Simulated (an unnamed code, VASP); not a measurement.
## Two plane-wave programs on Al3Cu2

```
CELL_PARAMETERS angstrom
3.96101 0.00000 0.00000
-1.98051 3.43034 0.00000
0.00000 0.00000 5.16185
ATOMIC_POSITIONS crystal
Al 0.00000 0.00000 0.00000
Al 0.33333 0.66667 0.35089
Al 0.66667 0.33333 0.64911
Cu 0.33333 0.66667 0.84159
Cu 0.66667 0.33333 0.15841
```

Change from the starting cell: mode 4 frozen in at +0.000 Å, strain +e along z and -e/2 along x and y +0.0467.

Alike in both runs: task single point; functional LDA; k mesh 12 × 12 × 8; occupations gaussian, width 0.15 eV; no spin polarisation.

|  | VASP | unnamed code |
| --- | --- | --- |
| version | VASP 6.6.1 | unnamed code |
| potentials or method | VASP PAW LDA potentials, release 64 (Al, Cu) | scalar-relativistic, plane waves, PAW |
| plane-wave cutoff (eV) | 520 | 520 |
| valence electrons in the cell | 31 | 47 |

|  | VASP | unnamed code | unnamed code less VASP |
| --- | --- | --- | --- |
| gap on the k mesh at the Fermi level (eV) | none | none | - |
| pressure (GPa) | 2.0 | 1.0 | -1.05 |
| traceless stress, the component that is largest in VASP (GPa) | -7.73 | -7.74 | -0.016 |
| rms of the force components (eV/Å) | 0.069 | 0.071 | +0.0018 |

The unnamed code warns that its potentials were made for another functional, while VASP's fit it. LDA's correlation is that of Perdew and Zunger in VASP and of Perdew and Wang (1992) in the unnamed code. Atom by atom the forces differ by 0.003 eV/Å (rms over components). A gap of «none» marks a metal or a gap that the smearing closes. VASP's potentials hold 31 valence electrons a cell and the unnamed code's 47, so a difference there can come from the potentials and not from the codes.

How long it took:

|  | VASP | unnamed code |
| --- | --- | --- |
| wall time | not given | 6.7 s |
| run on | 1 core | 4 threads |
| processor | Intel Xeon 6975P-C (Granite Rapids) | AMD EPYC 7R43 (Zen 3) |
| launch command | `mpirun -np 1 vasp_std > vasp.out` | `dft run input.yaml --threads 4 --pin off --max-ram 8192MiB --backend cpu --events-out ev --progress --plain --runs-dir out` |

Each run was timed once on a shared host, so it is rough. A run may also have computed things that aren't shown. The unnamed code was a development build. These times show the scale of the cost.
